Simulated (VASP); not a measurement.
## Zr3Si: single point with PBE

Crystal: Zr3Si.

```
CELL_PARAMETERS angstrom
4.30846 0.00000 0.00000
0.00000 4.30846 0.00000
0.00000 0.00000 4.30846
ATOMIC_POSITIONS crystal
Zr 0.50000 0.00000 0.50000
Zr 0.50000 0.50000 0.00000
Zr 0.00000 0.50000 0.50000
Si 0.00000 0.00000 0.00000
```

| Quantity | Value |
| --- | --- |
| Program | VASP 6.6.1 |
| Task | single point |
| Functional | PBE |
| Potentials or basis | VASP PAW PBE potentials, release 64 (Zr_sv, Si) |
| Cutoff | 520 eV |
| k mesh | 12 × 12 × 12 |
| Occupations | gaussian, width 0.1 eV |
| Spin | no spin polarisation |

| Quantity | Value |
| --- | --- |
| Pressure | 0.0 GPa |
| Band gap on the k mesh | zero (band 20 reaches 10.37 eV, above the bottom of band 21 at 9.20 eV) |

Levels at points of the mesh, in eV from the Fermi level:
| k point | band 16 | band 17 | band 18 | band 19 | band 20 | band 21 | band 22 | band 23 | band 24 | band 25 |
| --- | --- | --- | --- | --- | --- | --- | --- | --- | --- | --- |
| (0.00, 0.00, 0.00) | -2.47 | -1.98 | -1.98 | -1.98 | -0.53 | -0.53 | -0.53 | 2.19 | 2.19 | 2.19 |
| (0.50, 0.00, 0.00) | -2.46 | -2.46 | -1.30 | -0.71 | 0.58 | 0.58 | 0.77 | 0.84 | 1.89 | 2.21 |
| (0.50, 0.50, 0.00) | -3.04 | -1.06 | -0.70 | -0.70 | -0.46 | 0.65 | 0.65 | 1.35 | 2.02 | 2.02 |
| (0.50, 0.50, 0.50) | -2.59 | -1.96 | -1.96 | -1.96 | 0.64 | 0.64 | 0.64 | 1.89 | 1.97 | 1.97 |

Run time: 87 s on 1 thread of Intel(R) Xeon(R) 6975P-C (Granite Rapids) (shared host), peak memory 0.28 GiB.
